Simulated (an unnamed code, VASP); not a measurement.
**Cs in VASP and in the unnamed code**

```
CELL_PARAMETERS angstrom
0.00000 3.68428 3.68428
3.68428 0.00000 3.68428
3.68428 3.68428 0.00000
ATOMIC_POSITIONS crystal
Cs 0.00000 0.00000 0.00000
```

Alike in both runs: task single point; functional LDA; k mesh 9 × 9 × 9; occupations fermi-dirac, width 0.1 eV; no spin polarisation.

|  | VASP | unnamed code |
| --- | --- | --- |
| version | VASP 6.6.1 | unnamed code |
| potentials or method | VASP PAW LDA potentials, release 64 (Cs_sv), cutoff 520 eV | plane waves (420 eV) with PAW, scalar-relativistic |
| valence electrons in the cell | 9 | 9 |

```tsv
	VASP	unnamed code	unnamed code less VASP
pressure (GPa)	-0.1	-0.1	+0.01
```

LDA's correlation is that of Perdew and Zunger in VASP and of Perdew and Wang (1992) in the unnamed code.

Spin-orbit coupling is off throughout.
